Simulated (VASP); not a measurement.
Input of a VASP 6.6.1 run:

POSCAR

```
Al17N16
1.0
    6.2595139100      0.0000000600      0.0000000000
   -3.1297570100      5.4208980300      0.0000000000
    0.0000000000      0.0000000000     10.0348065900
Al N
17 16
Direct
    0.4319615800      0.2946930100      0.2861038900
    0.1714164900      0.3547258600      0.5006402500
    0.3229772900      0.1719429700      0.7449409100
    0.1681131800      0.3323892300      1.0032382200
    0.3444946000      0.6683501300      0.2487414000
    0.1849170500      0.8507443900      0.5139716600
    0.3389680000      0.6740362700      0.7575784100
    0.1592426900      0.8242096000      0.9912435000
    0.8182199600      0.1923057000      0.2444024300
    0.6829607200      0.3527611800      0.5177132900
    0.8449904200      0.1782636600      0.7497633800
    0.6389052900      0.2998958000      0.9567008800
    0.7687604000      0.5817966200      0.1523385300
    0.6682967500      0.8472303200      0.5083384500
    0.8377738900      0.6815398600      0.7200800800
    0.6735160400      0.8547882100      0.9915220700
    0.0126176200     -0.0616938900      0.2743714300
    0.3531981600      0.1918822200      0.4705975000
    0.1597679900      0.3134911400      0.2076535600
    0.2994847000      0.1501515300      0.9309499500
    0.1689328700      0.3504706700      0.6874948200
    0.3429769000      0.6864187900      0.4398658100
    0.1078571200      0.7447040500      0.1791082300
    0.3404392300      0.6680420300      0.9495022100
    0.1811815000      0.8411277100      0.7069956600
    0.8337342100      0.1805929400      0.4394955300
    0.6006086700      0.2406222300      0.1464083600
    0.8514961600      0.1768896200      0.9334979500
    0.6648969700      0.3358944400      0.7176107400
    0.8481262400      0.6885500600      0.5176184500
    0.7071118100      0.8641858500      0.1871484300
    0.8094880200      0.6503614900      0.9611582900
    0.6634868600      0.8517633300      0.7008513900
```

INCAR.step1

```
ALGO = Normal ; EDIFF = 1E-5
ENCUT = 520 ; GGA = PE
GGA_COMPAT = False ; ISIF = 2
ISMEAR = -1 ; ISPIN = 2
LASPH = True ; LORBIT = 11
LREAL = Auto ; LWAVE = True
MAGMOM = 0.01 0 0 0 0 0 0 0 0 0.01 0 0 0 0 0 0 0.09 0.1 0.05 0 0 0 0.06 0.01 0 0.01 -0.01 0 0.02 0.04 0.01 0.01 0 ; NBANDS = 92
NELM = 200 ; NUPDOWN = 1.0
PREC = Accurate ; SIGMA = 0.01
```

Contents of INCAR.step2:

```
AEXX = 0.25 ; ALGO = Normal
EDIFF = 1E-6 ; ENCUT = 520
GGA = PE ; GGA_COMPAT = False
ISIF = 2 ; ISMEAR = -1
ISPIN = 2 ; ISTART = 1
LASPH = True ; LCHARG = True
LELF = True ; LHFCALC = True
LORBIT = 11 ; LREAL = Auto
LVHAR = True ; LWAVE = False
MAGMOM = 0.01 0 0 0 0 0 0 0 0 0.01 0 0 0 0 0 0 0.09 0.1 0.05 0 0 0 0.06 0.01 0 0.01 -0.01 0 0.02 0.04 0.01 0.01 0 ; NBANDS = 92
NELM = 200 ; NUPDOWN = 1.0
PREC = Accurate ; PRECFOCK = Fast
SIGMA = 0.01
```

The input KPOINTS:

```
k-points
0
Gamma
  1 1 1
```

Potentials or basis: VASP PAW PBE potentials, release 64 (Al, N).

The run is started by

```console
$ cat potpaw_PBE.64/Al/POTCAR potpaw_PBE.64/N/POTCAR > POTCAR
$ cp INCAR.step1 INCAR
$ mpirun -np 1 vasp_gam > vasp.out
$ cp INCAR.step2 INCAR
$ mpirun -np 1 vasp_gam > vasp.out
```

Q: Estimate the pressure.

A: 7.2 GPa.

Q: What does it give for the largest force?

A: 0.353 eV/Å.

Stress tensor (GPa, compression positive):
```
 8.79  0.57  0.63
 0.57 13.41  5.87
 0.63  5.87 -0.65
```

Caveat: the k points lie up to 1.16 Å⁻¹ apart, too coarse for converged energies, forces and pressures; the PAW data sets were made with another functional, which shifts forces and pressure a little; the total moment is fixed, so each spin has its own Fermi level and the state may be an excited one.

The PBE0 single point behind this (33 atoms in its input) needed 9.3 min of wall time on one MPI rank of virtual AMD Turin. The host was shared, so the time is rough.
